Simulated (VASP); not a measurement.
# MnNbN2 (P4/mmm) in VASP: notebook

The runs below take MnNbN2 through single point, relaxation of cell and atoms, with PBE.

Program: VASP 6.6.1. These are calculated values, not measurements. Logs are shortened: lines on timing, memory, paths and dates and some standing lists are left out, and cuts for length are marked.

## Step 1: The cell of the first run

It takes space group P4/mmm (No. 123, tetragonal). The conventional cell has a = 2.715 Å, b = 2.715 Å, c = 5.356 Å, α = 90.00°, β = 90.00°, γ = 90.00°. Mn (site symmetry 4/mmm) has 8 N at 2.40 Å and 2 Nb at 2.68 Å and 4 Mn at 2.71 Å within 3.2 Å. Nb (site symmetry 4/mmm) has 8 N at 2.29 Å and 2 Mn at 2.68 Å and 4 Nb at 2.71 Å within 3.0 Å. Within 3.0 Å of N (site symmetry 4mm) lie 4 Nb at 2.29 Å and 4 Mn at 2.40 Å and 6 N at 2.49 to 2.87 Å.

The cell was generated, and may not be a known phase.

## Step 2: Single point, PBE, collinear spin, ferromagnetic start

Contents of INCAR:

```
PREC = Accurate
ENCUT = 600
EDIFF = 1E-6
ISMEAR = 0
SIGMA = 0.1
LREAL = False
LASPH = True
NELM = 200
ALGO = Normal
ISIF = 2
LWAVE = False
LCHARG = False
ISPIN = 2
MAGMOM = 4 0 0 0
LORBIT = 11
LMAXMIX = 4
GGA = PE
NBANDS = 30
GGA_COMPAT = False
```

Contents of KPOINTS:

```
regular mesh
0
Gamma
  6 6 4
```

Contents of POSCAR:

```
MnNbN2
1.0
    2.7148270720      0.0000000000      0.0000000000
    0.0000000000      2.7148270720      0.0000000000
    0.0000000000      0.0000000000      5.3561423693
Mn Nb N
1 1 2
Direct
    0.0000000000      0.0000000000      0.0000000000
    0.0000000000      0.0000000000      0.5000000000
    0.5000000000      0.5000000000      0.2675703463
    0.5000000000      0.5000000000      0.7324296537
```

Potentials or basis: VASP PAW PBE potentials, release 64 (Mn_pv, Nb_sv, N).

Started as:

```sh
cat potpaw_PBE.64/Mn_pv/POTCAR potpaw_PBE.64/Nb_sv/POTCAR potpaw_PBE.64/N/POTCAR > POTCAR
mpirun -np 1 vasp_std > vasp.out
```

OUTCAR:

```text
PREC = Accurate
   ENCUT = 600
   EDIFF = 1E-6
   ISMEAR = 0
   LREAL = False
   LASPH = True
   NELM = 200
   ISIF = 2
   ISPIN = 2
   LORBIT = 11
   GGA = PE

 ion  position               nearest neighbor table
   1  0.000  0.000  0.000-   3 2.40   4 2.40   3 2.40   4 2.40   3 2.40   4 2.40   3 2.40   4 2.40
                             2 2.68   2 2.68
   2  0.000  0.000  0.500-   3 2.29   4 2.29   3 2.29   4 2.29   3 2.29   4 2.29   3 2.29   4 2.29
                             1 2.68   1 2.68
   3  0.500  0.500  0.268-   2 2.29   2 2.29   2 2.29   2 2.29   1 2.40   1 2.40   1 2.40   1 2.40

   4  0.500  0.500  0.732-   2 2.29   2 2.29   2 2.29   2 2.29   1 2.40   1 2.40   1 2.40   1 2.40

  LATTYP: Found a simple tetragonal cell.
 ALAT       =     2.7148270720
 C/A-ratio  =     1.9729221152

  Lattice vectors:

 A1 = (   2.7148270720,   0.0000000000,   0.0000000000)
 A2 = (   0.0000000000,   2.7148270720,   0.0000000000)
 A3 = (   0.0000000000,   0.0000000000,   5.3561423693)

Analysis of symmetry for initial positions (statically):
=====================================================================
 Subroutine PRICEL returns:
 Original cell was already a primitive cell.

 Routine SETGRP: Setting up the symmetry group for a
 simple tetragonal supercell.

 Subroutine GETGRP returns: Found 16 space group operations
 (whereof 16 operations were pure point group operations)
 out of a pool of 16 trial point group operations.

The static configuration has the point symmetry D_4h.

Analysis of symmetry for dynamics (positions and initial velocities):
=====================================================================
 Subroutine PRICEL returns:
 Original cell was already a primitive cell.

 Routine SETGRP: Setting up the symmetry group for a
 simple tetragonal supercell.

 Subroutine GETGRP returns: Found 16 space group operations
 (whereof 16 operations were pure point group operations)
 out of a pool of 16 trial point group operations.

The dynamic configuration has the point symmetry D_4h.

Analysis of structural, dynamic, and magnetic symmetry:
=====================================================================
 Subroutine PRICEL returns:
 Original cell was already a primitive cell.

 Routine SETGRP: Setting up the symmetry group for a
 simple tetragonal supercell.

 Subroutine GETGRP returns: Found 16 space group operations
 (whereof 16 operations were pure point group operations)
 out of a pool of 16 trial point group operations.

The overall configuration has the point symmetry D_4h.

 Subroutine INISYM returns: Found 16 space group operations
 (whereof 16 operations are pure point group operations),
 and found     1 'primitive' translations

----------------------------------------------------------------------------------------

                                     Primitive cell

  volume of cell :      39.4763

  direct lattice vectors                    reciprocal lattice vectors
     2.714827072  0.000000000  0.000000000     0.368347587  0.000000000  0.000000000
     0.000000000  2.714827072  0.000000000     0.000000000  0.368347587  0.000000000
     0.000000000  0.000000000  5.356142369     0.000000000  0.000000000  0.186701535

  length of vectors
     2.714827072  2.714827072  5.356142369     0.368347587  0.368347587  0.186701535

  position of ions in fractional coordinates (direct lattice)
     0.000000000  0.000000000  0.000000000
     0.000000000  0.000000000  0.500000000
     0.500000000  0.500000000  0.267570346
     0.500000000  0.500000000  0.732429654

  ion indices of the primitive-cell ions
   primitive index   ion index
                 1           1
                 2           2
                 3           3
                 4           4

----------------------------------------------------------------------------------------

 KPOINTS: regular mesh

Automatic generation of k-mesh.
 Grid dimensions read from file:
 generate k-points for:    6    6    4

 Generating k-lattice:

  Cartesian coordinates                     Fractional coordinates (reciprocal lattice)
     0.061391264  0.000000000  0.000000000     0.166666667  0.000000000  0.000000000
     0.000000000  0.061391264  0.000000000     0.000000000  0.166666667  0.000000000
     0.000000000  0.000000000  0.046675384     0.000000000  0.000000000  0.250000000

  Length of vectors
     0.061391264  0.061391264  0.046675384

  Shift w.r.t. Gamma in fractional coordinates (k-lattice)
     0.000000000  0.000000000  0.000000000

 Subroutine IBZKPT returns following result:
 ===========================================

 Found     30 irreducible k-points:

 Following reciprocal coordinates:
            Coordinates               Weight
  0.000000  0.000000  0.000000      1.000000
  0.166667  0.000000  0.000000      4.000000
  0.333333  0.000000  0.000000      4.000000
  0.500000  0.000000  0.000000      2.000000
  0.166667  0.166667  0.000000      4.000000
  0.333333  0.166667  0.000000      8.000000
[... 16 lines left out ...]
  0.333333  0.000000  0.500000      4.000000
  0.500000  0.000000  0.500000      2.000000
 [... further k-points ...]
   k-points           NKPTS =     30   k-points in BZ     NKDIM =     30   number of bands    NBANDS=     30
   number of dos      NEDOS =    301   number of ions     NIONS =      4
   total plane-waves  NPLWV =  27648
   dimension x,y,z NGX =    24 NGY =   24 NGZ =   48
   dimension x,y,z NGXF=    48 NGYF=   48 NGZF=   96
   ions per type =               1   1   2
   NGX,Y,Z   is equivalent  to a cutoff of  14.70, 14.70, 14.90 a.u.
   NGXF,Y,Z  is equivalent  to a cutoff of  29.39, 29.39, 29.80 a.u.
 SYSTEM =  unknown system
   PREC   = accura    normal or accurate (medium, high low for compatibility)
   ISTART =      0    job   : 0-new  1-cont  2-samecut
   ICHARG =      2    charge: 1-file 2-atom 10-const
   ISPIN  =      2    spin polarized calculation?
   LNONCOLLINEAR =      F non collinear calculations
   LSORBIT =      F    spin-orbit coupling
   LASPH  =      T    aspherical Exc in radial PAW
   ENCUT  =  600.0 eV  44.10 Ry    6.64 a.u.   5.42  5.42 10.70*2*pi/ulx,y,z
   NELM   =    200;   NELMIN=  2; NELMDL= -5     # of ELM steps
   EDIFF  = 0.1E-05   stopping-criterion for ELM
   LREAL  =      F    real-space projection
   EDIFFG = 0.1E-04   stopping-criterion for IOM
   NSW    =      0    number of steps for IOM
   IBRION =     -1    ionic relax: 0-MD 1-quasi-New 2-CG
   NFREE  =      0    steps in history (QN), initial steepest desc. (CG)
   ISIF   =      2    stress and relaxation
   ISYM   =      2    0-nonsym 1-usesym 2-fastsym
   POTIM  = 0.5000    time-step for ionic-motion
   TEBEG  =    0.0;   TEEND  =   0.0 temperature during run
   PSTRESS=    0.0 pullay stress
   NELECT =      36.0000    total number of electrons
   NUPDOWN=      -1.0000    fix difference up-down
   EMIN   =  10.00;   EMAX   =-10.00  energy-range for DOS
   EFERMI =   0.00;   METHOD = LEGACY
   ISMEAR =     0;   SIGMA  =   0.10  broadening in eV -4-tet -1-fermi 0-gaus
   EFERMI_NEDOS =   21; number of points for ismear=-14 and -15
   IALGO  =     38    algorithm
   IMIX   =      4    mixing-type and parameters
     AMIX     =   0.40;   BMIX     =  1.00
     AMIX_MAG =   1.60;   BMIX_MAG =  1.00
  volume/ion in A,a.u.               =       9.87        66.60
  Fermi-wavevector in a.u.,A,eV,Ry     =   1.587560  3.000054 34.291404  2.520347
  Thomas-Fermi vector in A             =   2.686699
   LORBIT       =     11    0 simple, 1 ext, 2 COOP (PROOUT), +10 PAW based schemes
   GGA     = PE    functional components
   LHFCALC =     F    Hartree Fock is set to
   AEXX    =    0.0000 exact exchange contribution
   IVDW    =     0    specifies the selected vdW correction
   LEPSILON=     F    determine dielectric tensor
   LRPA    =     F    only Hartree local field effects (RPA)
 spin polarized calculation
 Gauss-broadening in eV      SIGMA  =   0.10
  energy-cutoff  :      600.00
  volume of cell :       39.48
 maximum number of plane-waves:      1342
 NGX is ok and might be reduce to    24
   NGX = 11   NGY = 11   NGZ = 21

 number of electron      36.0000001 magnetization       3.2270596

 Free energy of the ion-electron system (eV)
  ---------------------------------------------------
  ext. energy  EPLUGINS =         0.00000000
  ---------------------------------------------------
  free energy    TOTEN  =       -35.85126039 eV

  energy without entropy =      -35.84295930  energy(sigma->0) =      -35.84710985

 E-fermi :  10.8746     XC(G=0): -13.3154

 val. band max:       10.8248715069   @ k =   0.5000   0.1667   0.0000
 cond. band min:      10.8751964718   @ k =   0.1667   0.1667   0.5000
 fundamental gap:      0.0503249649
 Fermi energy:        10.8746124853

 spin component 1

 k-point     1 :       0.0000    0.0000    0.0000
  band No.  band energies     occupation
      1     -44.3619      1.00000
      2     -38.8355      1.00000
      3     -38.7589      1.00000
      4     -38.7589      1.00000
      5     -20.5724      1.00000
      6     -19.6911      1.00000
[... 22 lines left out ...]
     29      22.9176      0.00000
     30      26.8688      0.00000

 k-point     2 :       0.1667    0.0000    0.0000
  band No.  band energies     occupation
      1     -44.3135      1.00000
      2     -38.8313      1.00000
      3     -38.7986      1.00000
      4     -38.7556      1.00000
      5     -20.5078      1.00000
      6     -20.1175      1.00000
[... 22 lines left out ...]
     29      24.5559      0.00000
     30      24.8066      0.00000

 k-point     3 :       0.3333    0.0000    0.0000
  band No.  band energies     occupation
      1     -44.2149      1.00000
      2     -38.8776      1.00000
      3     -38.8227      1.00000
      4     -38.7489      1.00000
      5     -20.9051      1.00000
      6     -20.3756      1.00000
[... 682 lines left out ...]
     29      25.6592      0.00000
     30      26.6892      0.00000

 k-point    24 :       0.5000    0.0000    0.5000
  band No.  band energies     occupation
      1     -44.1661      1.00000
      2     -38.9168      1.00000
      3     -38.8149      1.00000
      4     -38.7456      1.00000
      5     -21.2727      1.00000
      6     -20.3216      1.00000
[... 22 lines left out ...]
     29      25.0331      0.00000
     30      26.1014      0.00000

 [... further k-points ...]

 spin component 2

 k-point     1 :       0.0000    0.0000    0.0000
  band No.  band energies     occupation
      1     -44.3980      1.00000
      2     -35.4242      1.00000
      3     -35.0618      1.00000
      4     -35.0618      1.00000
      5     -20.6554      1.00000
      6     -19.7088      1.00000
[... 22 lines left out ...]
     29      22.9910      0.00000
     30      27.6282      0.00000

 k-point     2 :       0.1667    0.0000    0.0000
  band No.  band energies     occupation
      1     -44.3495      1.00000
      2     -35.4191      1.00000
      3     -35.1074      1.00000
      4     -35.0580      1.00000
      5     -20.5917      1.00000
      6     -20.1370      1.00000
[... 22 lines left out ...]
     29      24.6484      0.00000
     30      25.7072      0.00000

 k-point     3 :       0.3333    0.0000    0.0000
  band No.  band energies     occupation
      1     -44.2508      1.00000
      2     -35.4088      1.00000
      3     -35.1978      1.00000
      4     -35.0503      1.00000
      5     -20.9274      1.00000
      6     -20.4610      1.00000
[... 682 lines left out ...]
     29      26.1607      0.00000
     30      27.0408      0.00000

 k-point    24 :       0.5000    0.0000    0.5000
  band No.  band energies     occupation
      1     -44.2013      1.00000
      2     -35.3997      1.00000
      3     -35.2426      1.00000
      4     -35.0464      1.00000
      5     -21.2963      1.00000
      6     -20.4094      1.00000
[... 22 lines left out ...]
     29      25.0061      0.00000
     30      26.7655      0.00000

 [... further k-points ...]

------------------------ aborting loop because EDIFF is reached ----------------------------------------

  FORCE on cell =-STRESS in cart. coord.  units (eV):
  Direction    XX          YY          ZZ          XY          YZ          ZX
  --------------------------------------------------------------------------------------
  -------------------------------------------------------------------------------------
  Total       -0.0608350     -0.0608350     -0.0475615      0.0000000     -0.0000000     -0.0000000
  in kB       -2.4690378     -2.4690378     -1.9303215      0.0000000     -0.0000000     -0.0000000
  external PRESSURE =      -2.2894657 kB  Pullay stress =       0.0000000 kB

 VOLUME and BASIS-vectors are now :
 -----------------------------------------------------------------------------
  energy-cutoff  :      600.00
  volume of cell :       39.48
      direct lattice vectors                 reciprocal lattice vectors
     2.714827072  0.000000000  0.000000000     0.368347587  0.000000000  0.000000000
     0.000000000  2.714827072  0.000000000     0.000000000  0.368347587  0.000000000
     0.000000000  0.000000000  5.356142369     0.000000000  0.000000000  0.186701535

 POSITION                                       TOTAL-FORCE (eV/Angst)
 -----------------------------------------------------------------------------------
      0.00000      0.00000      0.00000        -0.000000     -0.000000      0.000000
      0.00000      0.00000      2.67807        -0.000000     -0.000000      0.000000
      1.35741      1.35741      1.43314        -0.000000      0.000000      0.031983
      1.35741      1.35741      3.92300         0.000000     -0.000000     -0.031983
 -----------------------------------------------------------------------------------
    total drift:                                0.000000      0.000000      0.000000

  FREE ENERGIE OF THE ION-ELECTRON SYSTEM (eV)
  ---------------------------------------------------
  free  energy   TOTEN  =       -35.8512603924 eV

  energy  without entropy=      -35.8429593025  energy(sigma->0) =      -35.84710985

 total charge

# of ion       s       p       d       tot
------------------------------------------
    1        0.237   6.206   5.057  11.500
    2        2.175   6.064   2.484  10.722
    3        1.259   2.371   0.000   3.630
    4        1.259   2.371   0.000   3.630
--------------------------------------------------
tot          4.930  17.012   7.541  29.483

 magnetization (x)

# of ion       s       p       d       tot
------------------------------------------
    1        0.016   0.023   3.308   3.347
    2        0.002   0.005  -0.067  -0.060
    3        0.010  -0.072   0.000  -0.062
    4        0.010  -0.072   0.000  -0.062
--------------------------------------------------
tot          0.038  -0.116   3.240   3.162
```

It used 66 s of CPU time on 1 thread of Intel Xeon 8259CL, on a shared host.

What came out:

```yaml
Free_energy: -35.8513 eV
Pressure: -0.2 GPa
Largest_force: 0.032 eV/Å
Net_moment: 3.23 μB per cell
Site_moments: Mn +3.35; Nb -0.06; N -0.06 μB
Valence_electrons_inside_the_program's_atomic_spheres: Mn 11.50; Nb 10.72; N 3.63
```

Forces in eV/Å, atoms in the order of the input:
```
Mn   0.000  0.000  0.000
Nb   0.000  0.000  0.000
N    0.000  0.000  0.032
N    0.000  0.000 -0.032
```

Levels at points of the mesh, in eV from the Fermi level:
Spin up:
```csv
k point,band 15,band 16,band 17,band 18,band 19,band 20,band 21,band 22,band 23,band 24
"(0.00, 0.00, 0.00)",-2.97,-1.19,-0.96,-0.96,-0.76,-0.25,-0.25,2.67,4.30,4.37
"(0.50, 0.00, 0.00)",-3.19,-2.68,-1.75,-1.32,-0.14,-0.12,0.11,3.04,4.57,5.29
"(0.50, 0.50, 0.00)",-2.93,-1.37,-1.37,-0.76,-0.46,0.29,2.51,5.99,5.99,6.14
"(0.00, 0.00, 0.50)",-2.69,-2.36,-2.36,-1.76,-1.18,0.54,0.54,1.79,4.30,5.73
"(0.50, 0.00, 0.50)",-2.74,-2.68,-1.64,-1.59,-0.53,-0.12,0.69,2.76,3.46,5.08
"(0.50, 0.50, 0.50)",-4.19,-1.84,-0.46,-0.24,-0.24,0.81,1.34,3.95,3.95,6.45
```
Spin down:
| k point | band 12 | band 13 | band 14 | band 15 | band 16 | band 17 | band 18 | band 19 | band 20 | band 21 |
| --- | --- | --- | --- | --- | --- | --- | --- | --- | --- | --- |
| (0.00, 0.00, 0.00) | -2.69 | -2.69 | -2.20 | -0.99 | -0.99 | -0.93 | -0.63 | 2.45 | 2.51 | 2.51 |
| (0.50, 0.00, 0.00) | -4.33 | -3.02 | -2.46 | -2.24 | -0.64 | -0.19 | 1.28 | 1.46 | 1.65 | 2.71 |
| (0.50, 0.50, 0.00) | -6.40 | -4.38 | -4.38 | -1.57 | 0.02 | 1.42 | 1.42 | 1.76 | 2.93 | 3.98 |
| (0.00, 0.00, 0.50) | -3.34 | -2.36 | -2.36 | -1.46 | -1.46 | -0.74 | 0.36 | 1.49 | 2.46 | 2.74 |
| (0.50, 0.00, 0.50) | -3.63 | -3.58 | -2.76 | -1.73 | -1.12 | -0.22 | 1.80 | 2.25 | 2.33 | 2.54 |
| (0.50, 0.50, 0.50) | -4.74 | -4.74 | -4.45 | -3.11 | 0.64 | 0.66 | 2.34 | 2.34 | 2.93 | 3.29 |

Caveat: the k points lie up to 0.39 Å⁻¹ apart; a cell with one magnetic atom can't hold antiferromagnetic order, which such compounds often take. With open d or f shells a metallic result of PBE can be an artefact of self-interaction; +U or a hybrid may open a gap.

(Continued in part 2 of 2.)
